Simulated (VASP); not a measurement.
# SnTe (R3m) in VASP: further runs

The runs below take SnTe through single point, with PBE+D3(BJ), r2SCAN.

Everything below comes from runs of VASP 6.6.1. Logs are shortened: lines on timing, memory, paths and dates and some standing lists are left out, and cuts for length are marked.

**1. The cell of the first run**

Symmetry: R3m, No. 160, trigonal system. The conventional cell has a = 4.460 Å, b = 4.460 Å, c = 10.932 Å, α = 90.00°, β = 90.00°, γ = 120.00°. Sn (site symmetry 3m) has 6 Te at 3.15 to 3.16 Å within 4.1 Å. Within 4.1 Å of Te (site symmetry 3m) lie 6 Sn at 3.15 to 3.16 Å.

**2. Single point, PBE+D3(BJ)**

Contents of INCAR:

```
SYSTEM = SnTe
PREC     = Accurate       ! precision mode
ENCUT    = 520            ! plane-wave cutoff, eV
EDIFF    = 1E-7           ! SCF threshold, eV
ISMEAR   = 0              ! smearing method
SIGMA    = 0.02           ! smearing width, eV
LREAL    = .FALSE.        ! projectors in reciprocal space
LASPH    = .TRUE.         ! aspherical terms in the spheres
NELM     = 100            ! most SCF steps
ALGO     = Normal         ! electronic algorithm
ISIF     = 2              ! what is computed and relaxed
LWAVE    = .FALSE.        ! write WAVECAR
LCHARG   = .FALSE.        ! write CHGCAR
GGA      = PE             ! functional
IVDW     = 12             ! dispersion correction
NBANDS   = 17             ! bands
```

Contents of KPOINTS:

```
Automatic mesh
0
G
  12 12 12
  0 0 0
```

Contents of POSCAR:

```
SnTe
1.0
    2.2300857429      1.2875406040      3.6441072326
   -2.2300857429      1.2875406040      3.6441072326
    0.0000000000     -2.5750812080      3.6441072326
Sn Te
1 1
Direct
    1.0102120099      1.0102120099      1.0102120099
    0.5107879901      0.5107879901      0.5107879901
```

Potentials or basis: VASP PAW PBE potentials, release 64 (Sn_d, Te).

The run is started by

```console
> cat potpaw_PBE.64/Sn_d/POTCAR potpaw_PBE.64/Te/POTCAR > POTCAR
> mpirun -np 1 vasp_std > vasp.out
```

OUTCAR:

```text
SYSTEM = SnTe
   PREC = Accurate
   ENCUT = 520
   EDIFF = 1E-7
   ISMEAR = 0
   LREAL = .FALSE.
   LASPH = .TRUE.
   NELM = 100
   ISIF = 2
   GGA = PE
   IVDW = 12
 IVDW          = 12

 ion  position               nearest neighbor table
   1  0.010  0.010  0.010-   2 3.15   2 3.15   2 3.15   2 3.16   2 3.16   2 3.16
   2  0.511  0.511  0.511-   1 3.15   1 3.15   1 3.15   1 3.16   1 3.16   1 3.16

  LATTYP: Found a trigonal (rhomboedric) cell.
 ALAT       =     4.4621251384
 COS(alpha) =     0.5004377342

  Lattice vectors:

 A1 = (   2.2300857429,   1.2875406040,   3.6441072326)
 A2 = (  -2.2300857429,   1.2875406040,   3.6441072326)
 A3 = (   0.0000000000,  -2.5750812080,   3.6441072326)

Analysis of symmetry for initial positions (statically):
=====================================================================
 Subroutine PRICEL returns:
 Original cell was already a primitive cell.

 Routine SETGRP: Setting up the symmetry group for a
 trigonal (rhombohedral) supercell.

 Subroutine GETGRP returns: Found  6 space group operations
 (whereof  6 operations were pure point group operations)
 out of a pool of 12 trial point group operations.

The static configuration has the point symmetry C_3v.

Analysis of symmetry for dynamics (positions and initial velocities):
=====================================================================
 Subroutine PRICEL returns:
 Original cell was already a primitive cell.

 Routine SETGRP: Setting up the symmetry group for a
 trigonal (rhombohedral) supercell.

 Subroutine GETGRP returns: Found  6 space group operations
 (whereof  6 operations were pure point group operations)
 out of a pool of 12 trial point group operations.

The dynamic configuration has the point symmetry C_3v.

 Subroutine INISYM returns: Found  6 space group operations
 (whereof  6 operations are pure point group operations),
 and found     1 'primitive' translations

----------------------------------------------------------------------------------------

                                     Primitive cell

  volume of cell :      62.7805

  direct lattice vectors                    reciprocal lattice vectors
     2.230085743  1.287540604  3.644107233     0.224206626  0.129445756  0.091471878
    -2.230085743  1.287540604  3.644107233    -0.224206626  0.129445756  0.091471878
     0.000000000 -2.575081208  3.644107233     0.000000000 -0.258891512  0.091471878
[... 83 lines left out ...]
   NELM   =    100;   NELMIN=  2; NELMDL= -5     # of ELM steps
   EDIFF  = 0.1E-06   stopping-criterion for ELM
   LREAL  =      F    real-space projection
   EDIFFG = 0.1E-05   stopping-criterion for IOM
   NSW    =      0    number of steps for IOM
   IBRION =     -1    ionic relax: 0-MD 1-quasi-New 2-CG
   NFREE  =      0    steps in history (QN), initial steepest desc. (CG)
   ISIF   =      2    stress and relaxation
   ISYM   =      2    0-nonsym 1-usesym 2-fastsym
   POTIM  = 0.5000    time-step for ionic-motion
   TEBEG  =    0.0;   TEEND  =   0.0 temperature during run
   PSTRESS=    0.0 pullay stress
   NELECT =      20.0000    total number of electrons
   NUPDOWN=      -1.0000    fix difference up-down
   EMIN   =  10.00;   EMAX   =-10.00  energy-range for DOS
   EFERMI =   0.00;   METHOD = LEGACY
   ISMEAR =     0;   SIGMA  =   0.02  broadening in eV -4-tet -1-fermi 0-gaus
   EFERMI_NEDOS =   21; number of points for ismear=-14 and -15
   IALGO  =     38    algorithm
   IMIX   =      4    mixing-type and parameters
     AMIX     =   0.40;   BMIX     =  1.00
     AMIX_MAG =   1.60;   BMIX_MAG =  1.00
  volume/ion in A,a.u.               =      31.39       211.83
  Fermi-wavevector in a.u.,A,eV,Ry     =   1.118089  2.112883 17.008968  1.250124
  Thomas-Fermi vector in A             =   2.254718
   LORBIT       =      0    0 simple, 1 ext, 2 COOP (PROOUT), +10 PAW based schemes
   GGA     = PE    functional components
   LHFCALC =     F    Hartree Fock is set to
   AEXX    =    0.0000 exact exchange contribution
   IVDW    =    12    specifies the selected vdW correction
   LEPSILON=     F    determine dielectric tensor
   LRPA    =     F    only Hartree local field effects (RPA)
 non-spin polarized calculation
 Gauss-broadening in eV      SIGMA  =   0.02
  energy-cutoff  :      520.00
  volume of cell :       62.78
 maximum number of plane-waves:      1713
 NGX is ok and might be reduce to    36
   NGX = 17   NGY = 17   NGZ = 17

 number of electron      20.0000002 magnetization

 Free energy of the ion-electron system (eV)
  ---------------------------------------------------
  ext. energy  EPLUGINS =         0.00000000
  ---------------------------------------------------
  free energy    TOTEN  =        -7.54596387 eV

  energy without entropy =       -7.54596333  energy(sigma->0) =       -7.54596360

 E-fermi :   6.9722     XC(G=0):  -9.4780

 val. band max:        6.9312919708   @ k =   0.5000   0.5000   0.5000
 cond. band min:       7.0139517073   @ k =   0.5000   0.0000   0.0000
 fundamental gap:      0.0826597364
 Fermi energy:         6.9721850049

 k-point     1 :       0.0000    0.0000    0.0000
  band No.  band energies     occupation
      1     -14.9846      2.00000
      2     -14.9846      2.00000
      3     -14.9791      2.00000
      4     -14.9791      2.00000
      5     -14.9791      2.00000
      6      -5.8637      2.00000
[... 457 lines left out ...]
      4     -14.9732      2.00000
      5     -14.9719      2.00000
      6      -4.4904      2.00000
[... 9 lines left out ...]
     16      14.6804      0.00000
     17      17.2500      0.00000

 [... further k-points ...]

------------------------ aborting loop because EDIFF is reached ----------------------------------------

 Edisp (eV)   -0.79894

 E8    (eV) :    -0.3765

  FORCE on cell =-STRESS in cart. coord.  units (eV):
  Direction    XX          YY          ZZ          XY          YZ          ZX
  --------------------------------------------------------------------------------------
  -------------------------------------------------------------------------------------
  Total      -0.02557    -0.02557    -0.03380    -0.00000     0.00000     0.00000
  in kB      -0.65265    -0.65265    -0.86262    -0.00000     0.00000     0.00000
  external pressure =       -0.72 kB  Pullay stress =        0.00 kB

 VOLUME and BASIS-vectors are now :
 -----------------------------------------------------------------------------
  energy-cutoff  :      520.00
  volume of cell :       62.78
      direct lattice vectors                 reciprocal lattice vectors
     2.230085743  1.287540604  3.644107233     0.224206626  0.129445756  0.091471878
    -2.230085743  1.287540604  3.644107233    -0.224206626  0.129445756  0.091471878
     0.000000000 -2.575081208  3.644107233     0.000000000 -0.258891512  0.091471878

 POSITION                                       TOTAL-FORCE (eV/Angst)
 -----------------------------------------------------------------------------------
      0.00000      0.00000      0.11164         0.000000      0.000000      0.001059
      0.00000      0.00000      5.58410         0.000000      0.000000     -0.001059
 -----------------------------------------------------------------------------------
    total drift:                               -0.000000     -0.000000      0.000020

  FREE ENERGIE OF THE ION-ELECTRON SYSTEM (eV)
  ---------------------------------------------------
  free  energy   TOTEN  =        -8.3449021249 eV

  energy  without entropy=       -8.3449015887  energy(sigma->0) =       -8.34490186
```

OSZICAR:

```text
N       E                     dE             d eps       ncg     rms          rms(c)
DAV:   1     0.123298941087E+03    0.12330E+03   -0.94708E+03  6497   0.138E+03
DAV:   2     0.371356629601E+01   -0.11959E+03   -0.11609E+03  6918   0.328E+02
DAV:   3    -0.727903449143E+01   -0.10993E+02   -0.10897E+02  8088   0.884E+01
DAV:   4    -0.758442166788E+01   -0.30539E+00   -0.30516E+00  7602   0.153E+01
DAV:   5    -0.759641488465E+01   -0.11993E-01   -0.11993E-01  9275   0.295E+00    0.456E+00
DAV:   6    -0.754405145741E+01    0.52363E-01   -0.12137E-01  8569   0.230E+00    0.285E+00
DAV:   7    -0.754553834637E+01   -0.14869E-02   -0.51118E-02  7599   0.109E+00    0.786E-01
DAV:   8    -0.754585074955E+01   -0.31240E-03   -0.70770E-03  8223   0.671E-01    0.174E-01
DAV:   9    -0.754596640431E+01   -0.11565E-03   -0.63716E-04  8897   0.247E-01    0.344E-02
DAV:  10    -0.754595853792E+01    0.78664E-05   -0.10882E-04  8519   0.890E-02    0.160E-02
DAV:  11    -0.754596427479E+01   -0.57369E-05   -0.43098E-05  7828   0.515E-02    0.264E-02
DAV:  12    -0.754596394306E+01    0.33173E-06   -0.25589E-06  7763   0.109E-02    0.173E-02
DAV:  13    -0.754596387083E+01    0.72233E-07   -0.74201E-08  5988   0.185E-03
   1 F= -.83449021E+01 E0= -.83449019E+01  d E =-.536190E-06
```

stdout:

```text
POSCAR found type information on POSCAR SnTe
 POSCAR found :  2 types and       2 ions
 scaLAPACK will be used
 LDA part: xc-table for (Slater+PW92), standard interpolation
 POSCAR, INCAR and KPOINTS ok, starting setup
 FFT: planning ... GRIDC
 FFT: planning ... GRID_SOFT
 FFT: planning ... GRID
 WAVECAR not read
 entering main loop
```

Wall time 2.1 min (1 thread of Intel Xeon Platinum 8488C (Sapphire Rapids), shared host); peak memory 0.36 GiB.

What came out:

| Property | Result |
| --- | --- |
| Free energy | -8.3449 eV |
| Pressure | -0.1 GPa |
| Band gap on the k mesh | 0.08 eV |
| Dispersion energy per atom | -0.399 eV |

Caveat: semilocal functionals underestimate gaps, and a narrow one can read as zero; spin-orbit coupling is left out, which moves the levels of the heavy elements. A k mesh can miss the band edges.

**3. Single point, PBE+D3(BJ)**

Contents of INCAR:

```
PREC     = Accurate       # precision mode
ENCUT    = 520            # plane-wave cutoff, eV
EDIFF    = 1E-7           # SCF threshold, eV
ISMEAR   = 0              # smearing method
SIGMA    = 0.02           # smearing width, eV
LREAL    = False          # projectors in reciprocal space
LASPH    = True           # aspherical terms in the spheres
NELM     = 100            # most SCF steps
ALGO     = Normal         # electronic algorithm
ISIF     = 2              # what is computed and relaxed
LWAVE    = False          # write WAVECAR
LCHARG   = True           # write CHGCAR
GGA      = PE             # functional
IVDW     = 12             # dispersion correction
LELF     = True           # ELF
LVHAR    = True         
NBANDS   = 17             # bands
```

Contents of KPOINTS:

```
Automatic mesh
0
Gamma
  12 12 12
```

POSCAR is that of step 2.

Potentials or basis: VASP PAW PBE potentials, release 64 (Sn_d, Te).

The run is started by

```console
> cat potpaw_PBE.64/Sn_d/POTCAR potpaw_PBE.64/Te/POTCAR > POTCAR
> mpirun -np 1 vasp_std > vasp.out
```

Run time: 2.1 min. Hardware: 1 thread of Intel Xeon Platinum 8488C (Sapphire Rapids), shared host; peak memory 0.36 GiB.

Results (log left out):

* Free energy: -8.3449 eV
* Pressure: -0.1 GPa
* Band gap on the k mesh: 0.08 eV
* Dispersion energy per atom: -0.399 eV

Levels at points of the mesh, in eV from the valence-band top:
```
           k point  band 7  band 8  band 9  band 10  band 11  band 12  band 13  band 14
(0.00, 0.00, 0.00)   -4.71   -2.16   -2.15    -2.15     3.33     3.33     3.33     4.73
(0.50, 0.00, 0.00)   -8.33   -1.82   -1.82     0.00     0.08     0.35     0.36     7.76
(0.50, 0.50, 0.00)   -6.48   -5.57   -3.75    -3.74     2.17     4.89     4.90     6.35
(0.50, 0.50, 0.50)   -8.34   -1.81   -1.81     0.00     0.09     0.36     0.36     7.76
```

Caveat: semilocal functionals underestimate gaps, and a narrow one can read as zero; spin-orbit coupling is left out, which moves the levels of the heavy elements.

**4. Single point, r2SCAN**

POSCAR is that of step 3.

Contents of INCAR.step1:

```
SYSTEM = SnTe
PREC = Accurate ; ENCUT = 520
ISMEAR = 0 ; SIGMA = 0.02
LREAL = .False. ; LASPH = .True.
NELM = 60 ; NBANDS = 17
GGA = PE ; ALGO = Normal
EDIFF = 1E-4 ; LWAVE = .True.
LCHARG = .False.
```

Contents of INCAR.step2:

```
SYSTEM = SnTe
PREC = Accurate ; ENCUT = 520
EDIFF = 1E-6 ; ISMEAR = 0
SIGMA = 0.02 ; LREAL = .False.
LASPH = .True. ; NELM = 60
ALGO = Normal ; ISIF = 2
LWAVE = .False. ; LCHARG = .False.
METAGGA = R2SCAN ; LMIXTAU = .True.
NBANDS = 17 ; ISTART = 1
```

Contents of KPOINTS:

```
regular mesh
0
Gamma
  12 12 12
  0 0 0
```

The run is started by

```console
> cat potpaw_PBE.64/Sn_d/POTCAR potpaw_PBE.64/Te/POTCAR > POTCAR
> cp INCAR.step1 INCAR
> mpirun -np 1 vasp_std > vasp.out
> cp INCAR.step2 INCAR
> mpirun -np 1 vasp_std > vasp.out
```

It took 6.1 min on 1 thread of Intel Xeon Platinum 8488C (Sapphire Rapids), shared host; peak memory 0.36 GiB.

It converged, with:

```yaml
Free_energy: -50.6816 eV
Pressure: 1.4 GPa
Band_gap_on_the_k_mesh: 0.04 eV
```

Forces in eV/Å, atoms in the order of the input:
```
Sn   0.000  0.000 -0.003
Te   0.000  0.000  0.003
```

Levels at points of the mesh, in eV from the valence-band top:
```
           k point  band 6  band 7  band 8  band 9  band 10  band 11  band 12  band 13  band 14  band 15
(0.00, 0.00, 0.00)  -13.55   -4.83   -2.56   -2.56    -2.56     3.35     3.35     3.35     4.89     4.89
(0.50, 0.00, 0.00)  -12.20   -8.87   -2.19   -2.19     0.00     0.04     0.20     0.20     8.13     9.02
(0.50, 0.50, 0.00)  -11.88   -6.84   -6.04   -4.19    -4.18     2.25     5.02     5.02     6.61     9.10
(0.50, 0.50, 0.50)  -12.20   -8.87   -2.19   -2.19     0.00     0.05     0.21     0.21     8.12     9.02
```

Caveat: semilocal functionals underestimate gaps, and a narrow one can read as zero; the PAW data sets were made with another functional, which shifts forces and pressure a little; spin-orbit coupling is left out, which moves the levels of the heavy elements. A k mesh can miss the band edges.
